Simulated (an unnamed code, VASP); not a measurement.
## Ga2SbAs in VASP and in the unnamed code

Contents of INCAR:

```
  ALGO = Normal
  EDIFF = 1E-6
  ENCUT = 520
  GGA = PE
  ISIF = 2
  ISMEAR = -1
  LASPH = T
  LCHARG = F
  LREAL = F
  LWAVE = F
  NBANDS = 26
  NELM = 100
  PREC = Accurate
  SIGMA = 0.02
```

KPOINTS

```
k-points
0
Gamma
  8 8 8
```

Contents of POSCAR:

```
Ga2SbAs
1.0
    2.1109992558      1.2426851083      6.8214543560
   -2.0696047663      1.1709877493      6.8214543560
   -0.0413944895     -2.4136728575      6.8214543560
As Sb Ga
1 1 2
Direct
    0.0021994250     -0.0016786866     -0.0001082136
    0.5030631973      0.4966209192      0.5005838282
    0.6284476719      0.6316471448      0.6292153999
    0.1162897056      0.1234106224      0.1203089853
```

Input for the unnamed code:

```yaml
crystal:
  lattice:
    - [2.1109992558, 1.2426851083, 6.821454356]
    - [-2.0696047663, 1.1709877493, 6.821454356]
    - [-0.0413944895, -2.4136728575, 6.821454356]
  atoms:
    - { symbol: As, position: [0.002199425, -0.0016786866, -0.0001082136] }
    - { symbol: Sb, position: [0.5030631973, 0.4966209192, 0.5005838282] }
    - { symbol: Ga, position: [0.6284476719, 0.6316471448, 0.6292153999] }
    - { symbol: Ga, position: [0.1162897056, 0.1234106224, 0.1203089853] }
kpoints:
  mp_grid: { grid: [8, 8, 8] }
  band_path:
    path:
      - [0.0, 0.0, 0.0]
      - [-0.5, -0.5, -0.5]
      - [-0.5, -0.1875332627, -0.8124667373]
      - [-0.1875332627, 0.1875332627, -0.5]
      - [0.0, 0.0, -0.5]
      - [0.0, 0.3437666313, -0.3437666313]
      - [-0.3437666313, 0.0, -0.6562333687]
      - [-0.5, 0.0, -0.5]
    npoints: 1
hamiltonian:
  xc: pbe
scf:
  occupations: { method: fermi_dirac, width: 0.02 }
  n_extra_bands: 5
output:
  forces: true
  stress: true
  eigenvalues: true
```

Change from the starting cell: shear_xy strain +3.4%.

Alike in both runs: task single point; functional PBE; k mesh 8 × 8 × 8; occupations fermi-dirac, width 0.02 eV; no spin polarisation.

|  | VASP | unnamed code |
| --- | --- | --- |
| version | VASP 6.6.1 | unnamed code |
| potentials or method | VASP PAW PBE potentials, release 64 (As, Sb, Ga_d) | plane waves, PAW |
| plane-wave cutoff (eV) | 520 | 420 |
| valence electrons in the cell | 36 | 56 |

```tsv
	VASP	unnamed code	unnamed code less VASP
pressure (GPa)	2.4	2.3	-0.13
traceless stress, the component that is largest in VASP (GPa)	-1.25	-1.25	-0.001
rms of the force components (eV/Å)	0.027	0.027	-0.0008
```

Atom by atom the forces differ by 0.002 eV/Å (rms over components). VASP's potentials hold 36 valence electrons a cell and the unnamed code's 56, so a difference there can come from the potentials and not from the codes.

Spin-orbit coupling is off throughout.

Time and hardware:

|  | VASP | unnamed code |
| --- | --- | --- |
| wall time | not given | 50 s |
| run on | 1 core | 4 threads |
| processor | Intel Xeon Platinum 8488C (Sapphire Rapids) | not recorded |
| launch command | `mpirun -np 1 vasp_std > vasp.out` | `dft run input.yaml --threads 4 --pin off --max-ram 3686MiB --backend cpu --events-out ev --progress --plain --runs-dir out` |

Each time is that of a single run on a shared host, so it is rough. A run may also have computed things that aren't shown. The unnamed code was a development build. These times show the scale of the cost.
